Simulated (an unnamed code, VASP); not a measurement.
# One calculation of Fe, two programs

File POSCAR:

```
Fe
1.0
    4.3748300000      0.0000000000      0.0000000000
    0.0000000000      4.3838100000      0.0000000000
    0.0000000000      0.0000000000     10.9993600000
Fe
2
Direct
    0.9994520000      0.0008330000      0.5006930000
    0.5021140000      0.4990640000      0.5005370000
```

INCAR.step1

```
SYSTEM = Fe
PREC     = Accurate       ! precision mode
ENCUT    = 580            ! plane-wave cutoff, eV
ISMEAR   = -1             ! smearing method
SIGMA    = 0.1            ! smearing width, eV
LREAL    = .False.        ! projectors in reciprocal space
LASPH    = .True.         ! aspherical terms in the spheres
NELM     = 200            ! most SCF steps
ISPIN    = 2              ! spin polarisation
MAGMOM   = 2.24 -2.24     ! initial moments
LMAXMIX  = 4              ! l up to which the mixer works
NBANDS   = 19             ! bands
GGA      = PE             ! functional
ALGO     = Normal         ! electronic algorithm
EDIFF    = 1E-5           ! SCF threshold, eV
LWAVE    = .True.         ! write WAVECAR
LCHARG   = .False.        ! write CHGCAR
GGA_COMPAT= .False.      
NELMDL   = -8
```

The input INCAR.step2:

```
SYSTEM = Fe
PREC     = Accurate       ! precision mode
ENCUT    = 580            ! plane-wave cutoff, eV
EDIFF    = 1E-6           ! SCF threshold, eV
ISMEAR   = -1             ! smearing method
SIGMA    = 0.1            ! smearing width, eV
LREAL    = .False.        ! projectors in reciprocal space
LASPH    = .True.         ! aspherical terms in the spheres
NELM     = 200            ! most SCF steps
ALGO     = Normal         ! electronic algorithm
ISIF     = 2              ! what is computed and relaxed
LWAVE    = .False.        ! write WAVECAR
LCHARG   = .False.        ! write CHGCAR
ISPIN    = 2              ! spin polarisation
MAGMOM   = 2.24 -2.24     ! initial moments
LORBIT   = 11             ! projections on sites
LMAXMIX  = 4              ! l up to which the mixer works
METAGGA  = R2SCAN         ! meta-GGA
LMIXTAU  = .True.       
NBANDS   = 19             ! bands
ISTART   = 1            
GGA_COMPAT= .False.
```

File KPOINTS:

```
Automatic mesh
0
Gamma
  3 3 1
  0 0 0
```

Input for the unnamed code:

```yaml
crystal:
  lattice:
    - [4.37483, 0.0, 0.0]
    - [0.0, 4.38381, 0.0]
    - [0.0, 0.0, 10.99936]
  atoms:
    - { symbol: Fe, position: [0.999452, 0.000833, 0.500693], spin: 2.24 }
    - { symbol: Fe, position: [0.502114, 0.499064, 0.500537], spin: -2.24 }
kpoints:
  mp_grid: { grid: [3, 3, 1] }
hamiltonian:
  xc: r2scan
  pseudopotentials: { kind: nc }
magnetization:
  spin_polarized: true
scf:
  occupations: { method: fermi_dirac, width: "0.1 eV" }
  mixing: { algorithm: broyden, negative_modes: turned }
```

Alike in both runs: task single point; functional r2SCAN; k mesh 3 × 3 × 1; collinear spin.

|  | VASP | unnamed code |
| --- | --- | --- |
| version | VASP 6.6.1 | unnamed-code development build ahead of 0.2.0 |
| potentials or method | VASP PAW PBE potentials, release 64 (Fe), cutoff 580 eV | plane waves, scalar-relativistic |
| occupations | fermi-dirac, width 0.1 eV | fermi-dirac |

VASP gave:

| Quantity | Value |
| --- | --- |
| net moment per atom (μB) | 0.00 |
| size of the moment on the site where the two differ most (μB) | 3.50 |

Estimate the unnamed code's values.

net moment per atom (μB): 0.03; size of the moment on the site where the two differ most (μB): 3.51.

VASP's potentials were made for PBE, not for r2SCAN. Site moments also hang on the region over which each program counts them. The unnamed code's warnings: negative modes turned, stability check not made.

The k mesh is coarse, so the values compare programs but aren't converged.
